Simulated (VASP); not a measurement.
The system is Ru.

```
Ru
1.0
     4.78957    0.00000    0.00000
     0.00000    4.78957    0.00000
     0.00000    0.00000    4.78957
Ru
8
Direct
  0.50000 0.50000 0.50000
  0.00000 0.00000 0.00000
  0.25000 0.00000 0.50000
  0.50000 0.25000 0.00000
  0.50000 0.75000 0.00000
  0.75000 0.00000 0.50000
  0.00000 0.50000 0.75000
  0.00000 0.50000 0.25000
```

```yaml
Program: VASP 6.6.1
Task: relaxation of cell and atoms
Functional: r2SCAN
Potentials_or_basis: VASP PAW PBE potentials, release 64 (Ru_pv)
Cutoff: 600 eV
k_mesh: 8 × 8 × 8
Occupations: gaussian, width 0.1 eV
Spin: no spin polarisation
```

At the start: pressure 5.8 GPa; volume 13.73 Å³/atom.

**Question.** Where does the relaxation end?

**Answer.** Over 4 steps the energy falls by 4.4 meV/atom and the volume is 13.98 Å³/atom (+1.8 %); space group Pm-3n (No. 223, to 0.1 Å) before and after.

Step by step:
```
step  energy change (eV)  largest force (eV/Å)  pressure (GPa)  volume (Å³)
   1              0.0000                0.0000            5.78       109.87
   2              0.2574                0.0000          -14.57       117.94
   3             -0.0349                0.0000           -0.12       111.88
   4             -0.0349                0.0000            0.02       111.84
```

Final structure:
```
Ru
1.0
     4.81796    0.00000    0.00000
     0.00000    4.81796    0.00000
     0.00000    0.00000    4.81796
Ru
8
Direct
  0.50000 0.50000 0.50000
  0.00000 0.00000 0.00000
  0.25000 0.00000 0.50000
  0.50000 0.25000 0.00000
  0.50000 0.75000 0.00000
  0.75000 0.00000 0.50000
  0.00000 0.50000 0.75000
  0.00000 0.50000 0.25000
```

Caveat: the PAW data sets were made with another functional, which shifts forces and pressure a little.

The r2SCAN cell relaxation behind this (8 atoms in its input) needed 7 min on 4 MPI ranks of Intel Xeon 6975P-C (Granite Rapids). The command was `mpirun -np 4 vasp_std > vasp.out`. The host was shared, so the time is rough.
